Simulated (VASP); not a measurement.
Set up this calculation in VASP 6.6.1, as the native input.

```yaml
Task: single point
Functional: PBEsol
Potentials_or_basis: VASP PAW PBE potentials, release 64 (Zr_sv, C)
Cutoff: 520 eV
k_mesh: 14 × 14 × 8
Occupations: fermi-dirac, width 0.05 eV
Spin: no spin polarisation
Dipole_correction: no
Further_INCAR_settings: ALGO = Normal; EDIFF = 1e-07; NBANDS = 24
```

The structure of ZrC lies in POSCAR:

```
ZrC
1.0
    3.3528235886      0.0000000029      0.0000000000
   -1.6764117967      2.9036304007      0.0000000000
    0.0000000000      0.0000000000      5.2190609567
Zr C
2 2
Direct
    0.3333333333      0.6666666667      0.2500000000
    0.6666666667      0.3333333333      0.7500000000
    0.0000000000      0.0000000000      0.0000000000
    0.0000000000      0.0000000000      0.5000000000
```

These files were run (other wordings do the same):

INCAR

```
PREC = Accurate
ENCUT = 520
EDIFF = 1E-7
ISMEAR = -1
SIGMA = 0.05
LREAL = F
LASPH = T
NELM = 60
ALGO = Normal
ISIF = 2
LWAVE = F
LCHARG = T
GGA = PS
LELF = T
LVHAR = T
NBANDS = 24
```

KPOINTS

```
regular mesh
0
Gamma
  14 14 8
```

Potentials or basis: VASP PAW PBE potentials, release 64 (Zr_sv, C).

The run is started by

```bash
$ cat potpaw_PBE.64/Zr_sv/POTCAR potpaw_PBE.64/C/POTCAR > POTCAR
$ mpirun -np 1 vasp_std > vasp.out
```

It gave:

| Item | Value |
| --- | --- |
| Pressure | 0.4 GPa |
| Band gap on the k mesh | zero (bands 16 and 17 overlap by 1.26 eV) |

Caveat: the PAW data sets were made with another functional, which shifts forces and pressure a little.

Run time: 2.2 min on 1 thread of Oxide Virtual Turin-like Processor (shared host), peak memory 0.23 GiB.
